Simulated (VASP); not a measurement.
# Na (Im-3m) in VASP: relaxation of cell and atoms with PBEsol

Aim: the relaxation of cell and atoms of Na with PBEsol.

Program: VASP 6.6.1. These are calculated values, not measurements. Logs are shortened: lines on timing, memory, paths and dates and some standing lists are left out, and cuts for length are marked.

### Step 1. The cell of the first run

Symmetry: Im-3m, No. 229, cubic system. The conventional cell has a = 4.170 Å, b = 4.170 Å, c = 4.170 Å, α = 90.00°, β = 90.00°, γ = 90.00°. Na (site symmetry m-3m) has 14 Na at 3.61 to 4.17 Å within 4.7 Å.

### Step 2. Relaxation of cell and atoms, PBEsol

INCAR reads:

```
SYSTEM = Na
  PREC = Accurate
  ENCUT = 500
  EDIFF = 1E-7
  ISMEAR = -1
  SIGMA = 0.05
  LREAL = .FALSE.
  LASPH = .TRUE.
  NELM = 120
  ALGO = Normal
  ISIF = 3
  LWAVE = .FALSE.
  LCHARG = .FALSE.
  GGA = PS
  IBRION = 2
  NSW = 60
  EDIFFG = -0.005
  GGA_COMPAT = .FALSE.
  NELMIN = 4
```

KPOINTS reads:

```
regular mesh
0
G
  13 13 13
  0 0 0
```

POSCAR reads:

```
Na
1.0
   -2.0847918675      2.0847918675      2.0847918675
    2.0847918675     -2.0847918675      2.0847918675
    2.0847918675      2.0847918675     -2.0847918675
Na
1
Direct
    0.0000000000      0.0000000000      0.0000000000
```

Potentials or basis: VASP PAW PBE potentials, release 64 (Na_pv).

Run with:

```console
$ cat potpaw_PBE.64/Na_pv/POTCAR > POTCAR
$ mpirun -np 1 vasp_std > vasp.out
```

OUTCAR:

```text
SYSTEM = Na
   PREC = Accurate
   ENCUT = 500
   EDIFF = 1E-7
   ISMEAR = -1
   LREAL = .FALSE.
   LASPH = .TRUE.
   NELM = 120
   ISIF = 3
   GGA = PS
   IBRION = 2
   NSW = 60
   EDIFFG = -0.005
   NELMIN = 4

 ion  position               nearest neighbor table
   1  0.000  0.000  0.000-

  LATTYP: Found a body centered cubic cell.
 ALAT       =     4.1695837350

  Lattice vectors:

 A1 = (  -2.0847918675,   2.0847918675,   2.0847918675)
 A2 = (   2.0847918675,  -2.0847918675,   2.0847918675)
 A3 = (   2.0847918675,   2.0847918675,  -2.0847918675)

Analysis of symmetry for initial positions (statically):
=====================================================================
 Subroutine PRICEL returns:
 Original cell was already a primitive cell.

 Routine SETGRP: Setting up the symmetry group for a
 body centered cubic supercell.

 Subroutine GETGRP returns: Found 48 space group operations
 (whereof 48 operations were pure point group operations)
 out of a pool of 48 trial point group operations.

The static configuration has the point symmetry O_h .

Analysis of symmetry for dynamics (positions and initial velocities):
=====================================================================
 Subroutine PRICEL returns:
 Original cell was already a primitive cell.

 Routine SETGRP: Setting up the symmetry group for a
 body centered cubic supercell.

 Subroutine GETGRP returns: Found 48 space group operations
 (whereof 48 operations were pure point group operations)
 out of a pool of 48 trial point group operations.

The dynamic configuration has the point symmetry O_h .

 Subroutine INISYM returns: Found 48 space group operations
 (whereof 48 operations are pure point group operations),
 and found     1 'primitive' translations

----------------------------------------------------------------------------------------

                                     Primitive cell

  volume of cell :      36.2450

  direct lattice vectors                    reciprocal lattice vectors
    -2.084791867  2.084791867  2.084791867     0.000000000  0.239832094  0.239832094
     2.084791867 -2.084791867  2.084791867     0.239832094  0.000000000  0.239832094
     2.084791867  2.084791867 -2.084791867     0.239832094  0.239832094  0.000000000

  length of vectors
     3.610965438  3.610965438  3.610965438     0.339173801  0.339173801  0.339173801

  position of ions in fractional coordinates (direct lattice)
     0.000000000  0.000000000  0.000000000

  ion indices of the primitive-cell ions
   primitive index   ion index
                 1           1

----------------------------------------------------------------------------------------

 KPOINTS: regular mesh

Automatic generation of k-mesh.
 Grid dimensions read from file:
 generate k-points for:   13   13   13

 Generating k-lattice:

  Cartesian coordinates                     Fractional coordinates (reciprocal lattice)
     0.000000000  0.018448623  0.018448623     0.076923077  0.000000000  0.000000000
     0.018448623  0.000000000  0.018448623     0.000000000  0.076923077  0.000000000
     0.018448623  0.018448623  0.000000000     0.000000000  0.000000000  0.076923077

  Length of vectors
     0.026090292  0.026090292  0.026090292

  Shift w.r.t. Gamma in fractional coordinates (k-lattice)
     0.000000000  0.000000000  0.000000000

 Subroutine IBZKPT returns following result:
 ===========================================

 Found     84 irreducible k-points:

 Following reciprocal coordinates:
            Coordinates               Weight
  0.000000  0.000000  0.000000      1.000000
  0.076923  0.000000  0.000000     12.000000
  0.153846  0.000000  0.000000     12.000000
  0.230769  0.000000  0.000000     12.000000
  0.307692  0.000000  0.000000     12.000000
  0.384615  0.000000  0.000000     12.000000
[... 16 lines left out ...]
  0.153846  0.076923  0.076923     24.000000
  0.230769  0.076923  0.076923     24.000000
 [... further k-points ...]
   k-points           NKPTS =     84   k-points in BZ     NKDIM =     84   number of bands    NBANDS=      7
   number of dos      NEDOS =    301   number of ions     NIONS =      1
   total plane-waves  NPLWV =  21952
   dimension x,y,z NGX =    28 NGY =   28 NGZ =   28
   dimension x,y,z NGXF=    56 NGYF=   56 NGZF=   56
   ions per type =               1
   NGX,Y,Z   is equivalent  to a cutoff of  12.89, 12.89, 12.89 a.u.
   NGXF,Y,Z  is equivalent  to a cutoff of  25.78, 25.78, 25.78 a.u.
 SYSTEM =  Na
   PREC   = accura    normal or accurate (medium, high low for compatibility)
   ISTART =      0    job   : 0-new  1-cont  2-samecut
   ICHARG =      2    charge: 1-file 2-atom 10-const
   ISPIN  =      1    spin polarized calculation?
   LNONCOLLINEAR =      F non collinear calculations
   LSORBIT =      F    spin-orbit coupling
   LASPH  =      T    aspherical Exc in radial PAW
   ENCUT  =  500.0 eV  36.75 Ry    6.06 a.u.   6.58  6.58  6.58*2*pi/ulx,y,z
   NELM   =    120;   NELMIN=  4; NELMDL= -5     # of ELM steps
   EDIFF  = 0.1E-06   stopping-criterion for ELM
   LREAL  =      F    real-space projection
   EDIFFG = -.5E-02   stopping-criterion for IOM
   NSW    =     60    number of steps for IOM
   IBRION =      2    ionic relax: 0-MD 1-quasi-New 2-CG
   NFREE  =      1    steps in history (QN), initial steepest desc. (CG)
   ISIF   =      3    stress and relaxation
   ISYM   =      2    0-nonsym 1-usesym 2-fastsym
   POTIM  = 0.5000    time-step for ionic-motion
   TEBEG  =    0.0;   TEEND  =   0.0 temperature during run
   PSTRESS=    0.0 pullay stress
   NELECT =       7.0000    total number of electrons
   NUPDOWN=      -1.0000    fix difference up-down
   EMIN   =  10.00;   EMAX   =-10.00  energy-range for DOS
   EFERMI =   0.00;   METHOD = LEGACY
   ISMEAR =    -1;   SIGMA  =   0.05  broadening in eV -4-tet -1-fermi 0-gaus
   EFERMI_NEDOS =   21; number of points for ismear=-14 and -15
   IALGO  =     38    algorithm
   IMIX   =      4    mixing-type and parameters
     AMIX     =   0.40;   BMIX     =  1.00
     AMIX_MAG =   1.60;   BMIX_MAG =  1.00
  volume/ion in A,a.u.               =      36.24       244.59
  Fermi-wavevector in a.u.,A,eV,Ry     =   0.946291  1.788231 12.183569  0.895467
  Thomas-Fermi vector in A             =   2.074275
   LORBIT       =      0    0 simple, 1 ext, 2 COOP (PROOUT), +10 PAW based schemes
   GGA     = PS    functional components
   LHFCALC =     F    Hartree Fock is set to
   AEXX    =    0.0000 exact exchange contribution
   IVDW    =     0    specifies the selected vdW correction
   LEPSILON=     F    determine dielectric tensor
   LRPA    =     F    only Hartree local field effects (RPA)
 conjugate gradient relaxation of ions
 non-spin polarized calculation
  energy-cutoff  :      500.00
  volume of cell :       36.24
 maximum number of plane-waves:       947
   NGX = 13   NGY = 13   NGZ = 13

 number of electron       6.9999995 magnetization

 Free energy of the ion-electron system (eV)
  ---------------------------------------------------
  ext. energy  EPLUGINS =         0.00000000
  ---------------------------------------------------
  free energy    TOTEN  =        -1.40050768 eV

  energy without entropy =       -1.39608809  energy(sigma->0) =       -1.39829789

 E-fermi :   0.4006     XC(G=0):  -6.5609

 val. band max:        0.3284683441   @ k =  -0.3077   0.3077   0.3077
 cond. band min:       0.4225223034   @ k =  -0.3846   0.4615   0.0769
 fundamental gap:      0.0940539594
 Fermi energy:         0.4005546046

 k-point     1 :       0.0000    0.0000    0.0000
  band No.  band energies     occupation
      1     -24.3975      2.00000
      2     -24.3975      2.00000
      3     -24.3975      2.00000
      4      -2.9556      2.00000
      5      12.2492      0.00000
      6      12.2492      0.00000
      7      12.2492      0.00000

 k-point     2 :       0.0769    0.0000    0.0000
  band No.  band energies     occupation
      1     -24.3998      2.00000
      2     -24.3983      2.00000
      3     -24.3975      2.00000
      4      -2.8496      2.00000
      5      10.9023      0.00000
      6      11.5924      0.00000
      7      11.8628      0.00000

 k-point     3 :       0.1538    0.0000    0.0000
  band No.  band energies     occupation
      1     -24.4060      2.00000
      2     -24.4003      2.00000
      3     -24.3975      2.00000
      4      -2.5332      2.00000
      5       8.8639      0.00000
      6      10.6700      0.00000
      7      11.2067      0.00000

 k-point     4 :       0.2308    0.0000    0.0000
  band No.  band energies     occupation
      1     -24.4148      2.00000
      2     -24.4033      2.00000
      3     -24.3975      2.00000
      4      -2.0102      2.00000
      5       6.9255      0.00000
      6       9.8875      0.00000
      7      10.6168      0.00000

 k-point     5 :       0.3077    0.0000    0.0000
  band No.  band energies     occupation
      1     -24.4241      2.00000
      2     -24.4064      2.00000
      3     -24.3974      2.00000
      4      -1.2870      2.00000
      5       5.1380      0.00000
      6       9.2907      0.00000
      7      10.1606      0.00000

 k-point     6 :       0.3846    0.0000    0.0000
  band No.  band energies     occupation
      1     -24.4317      2.00000
      2     -24.4090      2.00000
      3     -24.3974      2.00000
      4      -0.3730      2.00000
      5       3.5153      0.00000
      6       8.8902      0.00000
      7       9.8538      0.00000

 k-point     7 :       0.4615    0.0000    0.0000
  band No.  band energies     occupation
      1     -24.4360      2.00000
      2     -24.4105      2.00000
      3     -24.3974      2.00000
      4       0.7042      0.00460
      5       2.0844      0.00000
      6       8.6894      0.00000
      7       9.7000      0.00000
[... 121 lines left out ...]
 k-point    20 :       0.3846    0.2308    0.0000
  band No.  band energies     occupation
      1     -24.4302      2.00000
      2     -24.4175      2.00000
      3     -24.4018      2.00000
      4       1.7548      0.00000
      5       2.2688      0.00000
      6       4.7081      0.00000
      7       8.6090      0.00000

 k-point    21 :       0.3077    0.3077    0.0000
  band No.  band energies     occupation
      1     -24.4272      2.00000
      2     -24.4211      2.00000
      3     -24.4023      2.00000
      4       1.8405      0.00000
      5       2.8834      0.00000
      6       3.7378      0.00000
      7       8.5116      0.00000

 k-point    22 :       0.0769    0.0769    0.0769
  band No.  band energies     occupation
      1     -24.4105      2.00000
      2     -24.3991      2.00000
      3     -24.3991      2.00000
      4      -2.3233      2.00000
      5       8.7826      0.00000
      6       8.7826      0.00000
      7       9.9955      0.00000

 k-point    23 :       0.1538    0.0769    0.0769
  band No.  band energies     occupation
      1     -24.4179      2.00000
      2     -24.4021      2.00000
      3     -24.3993      2.00000
      4      -1.8025      2.00000
      5       7.0223      0.00000
      6       8.0123      0.00000
      7       9.1713      0.00000

 k-point    24 :       0.2308    0.0769    0.0769
  band No.  band energies     occupation
      1     -24.4251      2.00000
      2     -24.4060      2.00000
      3     -24.3994      2.00000
      4      -1.0823      2.00000
      5       5.2909      0.00000
      6       7.4341      0.00000
      7       8.5966      0.00000

 [... further k-points ...]

------------------------ aborting loop because EDIFF is reached ----------------------------------------

  FORCE on cell =-STRESS in cart. coord.  units (eV):
  Direction    XX          YY          ZZ          XY          YZ          ZX
  --------------------------------------------------------------------------------------
  -------------------------------------------------------------------------------------
  Total       -0.0009649     -0.0009649     -0.0009649      0.0000000      0.0000000     -0.0000000
  in kB       -0.0426541     -0.0426541     -0.0426541      0.0000000      0.0000000     -0.0000000
  external PRESSURE =      -0.0426541 kB  Pullay stress =       0.0000000 kB

 VOLUME and BASIS-vectors are now :
 -----------------------------------------------------------------------------
  energy-cutoff  :      500.00
  volume of cell :       36.24
      direct lattice vectors                 reciprocal lattice vectors
    -2.084791867  2.084791867  2.084791867     0.000000000  0.239832094  0.239832094
     2.084791867 -2.084791867  2.084791867     0.239832094  0.000000000  0.239832094
     2.084791867  2.084791867 -2.084791867     0.239832094  0.239832094  0.000000000

 POSITION                                       TOTAL-FORCE (eV/Angst)
 -----------------------------------------------------------------------------------
      0.00000      0.00000      0.00000        -0.000000      0.000000     -0.000000
 -----------------------------------------------------------------------------------
    total drift:                               -0.000000     -0.000000     -0.000000

  FREE ENERGIE OF THE ION-ELECTRON SYSTEM (eV)
  ---------------------------------------------------
  free  energy   TOTEN  =        -1.4005076796 eV

  energy  without entropy=       -1.3960880936  energy(sigma->0) =       -1.39829789

 reached required accuracy - stopping structural energy minimisation
```

Wall time 7.5 s (1 thread of Intel Xeon 8481C, shared host); peak memory 0.16 GiB.

What came out:

```yaml
Free_energy: -1.4005 eV
Pressure_after_relaxing: 0.0 GPa
Band_gap_on_the_k_mesh: zero (an odd number of electrons rules out a gap without spin polarisation)
```

Final structure:
```xyz
1
Lattice="-2.0848 2.0848 2.0848 2.0848 -2.0848 2.0848 2.0848 2.0848 -2.0848" Properties=species:S:1:pos:R:3 pbc="T T T"
Na    0.0000    0.0000    0.0000
```

Caveat: the PAW data sets were made with another functional, which shifts forces and pressure a little.

The gap in the log of VASP goes by the Fermi energy; the results here count the filled bands.